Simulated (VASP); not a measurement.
Write the native input for VASP 6.6.1 that does the following.

- Task: single point
- Functional: PBEsol
- Potentials or basis: VASP PAW PBE potentials, release 64 (Te, Mo_sv)
- Cutoff: 500 eV
- k mesh: 6 × 6 × 2
- Occupations: gaussian, width 0.05 eV
- Spin: collinear spin
- Starting moments: [0.0, 0.0, 0.0, 0.0, 2.0, 2.0] μB
- Dipole correction: no
- Further INCAR settings: ALGO = Normal; EDIFF = 1e-06; NBANDS = 39

The structure of Te2Mo lies in POSCAR:

```
Te2Mo
1.0
    3.5181997400      0.0000000000      0.0000000000
   -1.7590998700      3.0468503500      0.0000000000
    0.0000000000      0.0000000000     13.9735999500
Te Mo
4 2
Direct
    0.3333333333      0.6666666667      0.6210000000
    0.6666666667      0.3333333333      0.1210000000
    0.3333333333      0.6666666667      0.8790000000
    0.6666666667      0.3333333333      0.3790000000
    0.3333333333      0.6666666667      0.2500000000
    0.6666666667      0.3333333333      0.7500000000
```

The input as run:

INCAR

```
PREC = Accurate
ENCUT = 500
EDIFF = 1E-6
ISMEAR = 0
SIGMA = 0.05
LREAL = F
LASPH = T
NELM = 200
ALGO = Normal
ISIF = 2
LWAVE = F
LCHARG = F
ISPIN = 2
MAGMOM = 0 0 0 0 2 2
LORBIT = 11
LMAXMIX = 4
GGA = PS
NBANDS = 39
GGA_COMPAT = F
```

KPOINTS

```
regular mesh
0
Gamma
  6 6 2
```

Potentials or basis: VASP PAW PBE potentials, release 64 (Te, Mo_sv).

Launch:

```console
$ cat potpaw_PBE.64/Te/POTCAR potpaw_PBE.64/Mo_sv/POTCAR > POTCAR
$ mpirun -np 1 vasp_std > vasp.out
```

Results of the run:

```json
{
 "Pressure": "-1.0 GPa",
 "Largest force": "0.057 eV/Å",
 "Band gap on the k mesh": "0.80 eV (least direct gap 1.03 eV)",
 "Net moment": "0.00 μB per cell",
 "Valence electrons inside the program's atomic spheres": "Te 3.42; Mo 12.40"
}
```

Caveat: the PAW data sets were made with another functional, which shifts forces and pressure a little; spin-orbit coupling is left out, which moves the levels of the heavy elements; this functional lacks dispersion, which binds layers or chains, so the pressure and a relaxed spacing across them are unreliable.

It took 3.9 min on 1 thread of Intel(R) Xeon(R) Platinum 8259CL CPU @ 2.50GHz (Skylake/Cascade Lake), on a shared host, peak memory 0.4 GiB.
